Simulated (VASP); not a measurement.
Set up this calculation in VASP 6.6.1, as the native input.

```yaml
Task: single point
Functional: r2SCAN
Potentials_or_basis: VASP PAW PBE potentials, release 64 (B, As)
Cutoff: 520 eV
k_mesh: 2 × 2 × 2
Occupations: fermi-dirac, width 0.02 eV
Spin: no spin polarisation
Dipole_correction: no
Further_INCAR_settings: LREAL = Auto; ALGO = Normal; EDIFF = 1e-06; NBANDS = 46
```

The system is BAs.

```xyz
16
Lattice="0.0000 4.7866 4.7866 4.7866 0.0000 4.7866 4.7866 4.7866 0.0000" Properties=species:S:1:pos:R:3 pbc="T T T"
B     0.0096    0.0101    0.0329
B     2.3824    2.3852   -0.0017
B     2.4530   -0.0333    2.3607
B     4.8073    2.4453    2.4307
B     0.0193    2.3574    2.4240
B     2.4049    4.7366    2.4530
B     2.4095    2.3142    4.8115
B     4.8119    4.7439    4.7959
As    1.2271    1.2064    1.1842
As    3.6170    3.5452    1.1959
As    3.5847    1.1837    3.5759
As    6.0245    3.6230    3.5732
As    1.2009    3.5499    3.6126
As    3.6268    5.9673    3.6344
As    3.6172    3.5245    5.9717
As    5.9967    5.9617    6.0543
```

The input as run:

POSCAR

```
BAs
1.0
    0.0000000000      4.7866330000      4.7866330000
    4.7866330000      0.0000000000      4.7866330000
    4.7866330000      4.7866330000      0.0000000000
B As
8 8
Direct
    0.0034852265      0.0033857829     -0.0013829136
    0.0001160523     -0.0004726705      0.4981983160
   -0.0131255101      0.5063074608      0.0061655030
    0.0071845909      0.5006329084      0.5036788908
    0.4974391185      0.0089692483     -0.0049442896
    0.4997942186      0.0126745669      0.4897525045
    0.4926476502      0.5125493222     -0.0091668820
    0.4938623872      0.5080700777      0.4972052380
    0.1215320874      0.1258683296      0.1304991421
    0.1174163551      0.1324243994      0.6232318208
    0.1227165316      0.6243334302      0.1245685642
    0.1223962648      0.6241052949      0.6345084321
    0.6227422282      0.1319924674      0.1188868041
    0.6241185610      0.1351573225      0.6225443856
    0.6141168542      0.6334705418      0.1222124195
    0.6287530295      0.6360729974      0.6167299645
```

INCAR.step1

```
SYSTEM = BAs
ALGO = Normal
EDIFF = 1E-4
ENCUT = 520
GGA = PE
ISMEAR = -1
LASPH = .True.
LCHARG = .False.
LREAL = Auto
LWAVE = .True.
NBANDS = 46
NELM = 60
PREC = Accurate
SIGMA = 0.02
```

INCAR.step2

```
SYSTEM = BAs
ALGO = Normal
EDIFF = 1E-6
ENCUT = 520
ISIF = 2
ISMEAR = -1
ISTART = 1
LASPH = .True.
LCHARG = .False.
LMIXTAU = .True.
LREAL = Auto
LWAVE = .False.
METAGGA = R2SCAN
NBANDS = 46
NELM = 60
PREC = Accurate
SIGMA = 0.02
```

KPOINTS

```
k-points
0
Gamma
  2 2 2
  0 0 0
```

Potentials or basis: VASP PAW PBE potentials, release 64 (B, As).

Launch:

```console
$ cat potpaw_PBE.64/B/POTCAR potpaw_PBE.64/As/POTCAR > POTCAR
$ cp INCAR.step1 INCAR
$ mpirun -np 1 vasp_std > vasp.out
$ cp INCAR.step2 INCAR
$ mpirun -np 1 vasp_std > vasp.out
```

It gave:

| Property | Result |
| --- | --- |
| Pressure | 0.7 GPa |
| Largest force | 1.064 eV/Å |
| Band gap on the k mesh | 1.44 eV |

Caveat: the k points lie up to 0.57 Å⁻¹ apart; the PAW data sets were made with another functional, which shifts forces and pressure a little.

Wall time 11 min on 1 thread of Intel(R) Xeon(R) Platinum 8259CL CPU @ 2.50GHz (Skylake/Cascade Lake) (shared host), peak memory 0.36 GiB.
